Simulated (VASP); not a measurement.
# PdI2Cl6: single point with PBE

PdI2Cl6:

```
CELL_PARAMETERS angstrom
0.00000 4.88859 4.88859
4.88859 0.00000 4.88859
4.88859 4.88859 0.00000
ATOMIC_POSITIONS crystal
Pd 0.00000 0.00000 0.00000
I 0.25000 0.25000 0.25000
I 0.75000 0.75000 0.75000
Cl 0.77000 0.23000 0.23000
Cl 0.23000 0.77000 0.23000
Cl 0.23000 0.77000 0.77000
Cl 0.77000 0.23000 0.77000
Cl 0.23000 0.23000 0.77000
Cl 0.77000 0.77000 0.23000
```

```
Program                : VASP 6.6.1
Task                   : single point
Functional             : PBE
Potentials or basis    : VASP PAW PBE potentials, release 64 (Pd, I, Cl)
Cutoff                 : 500 eV
k mesh                 : 5 × 5 × 5
Occupations            : gaussian, width 0.0107 eV
Spin                   : no spin polarisation
Dipole correction      : no
Further INCAR settings : ALGO = Normal; EDIFF = 1e-06; NBANDS = 43
```

* Pressure: 4.0 GPa
* Largest force: 1.103 eV/Å
* Band gap on the k mesh: zero (bands 33 and 34 overlap by 0.62 eV)

Forces in eV/Å, atoms in the order of the input:
```
Pd   0.000  0.000  0.000
I    0.000  0.000  0.000
I    0.000  0.000  0.000
Cl   1.103  0.000  0.000
Cl   0.000  1.103  0.000
Cl  -1.103  0.000  0.000
Cl   0.000 -1.103  0.000
Cl   0.000  0.000  1.103
Cl   0.000  0.000 -1.103
```

Levels at points of the mesh, in eV from the Fermi level:
| k point | band 29 | band 30 | band 31 | band 32 | band 33 | band 34 | band 35 | band 36 |
| --- | --- | --- | --- | --- | --- | --- | --- | --- |
| (0.00, 0.00, 0.00) | -1.15 | 0.15 | 0.15 | 0.15 | 0.48 | 0.48 | 0.48 | 1.19 |

Run time: 7.5 min on 1 thread of Intel Xeon 8481C (shared host), peak memory 0.39 GiB.

Caveat: the cell stands under pressure; spin-orbit coupling is left out, which moves the levels of the heavy elements; forces of over 1 eV/Å act on the atoms, so gaps and moduli don't describe the material at rest.
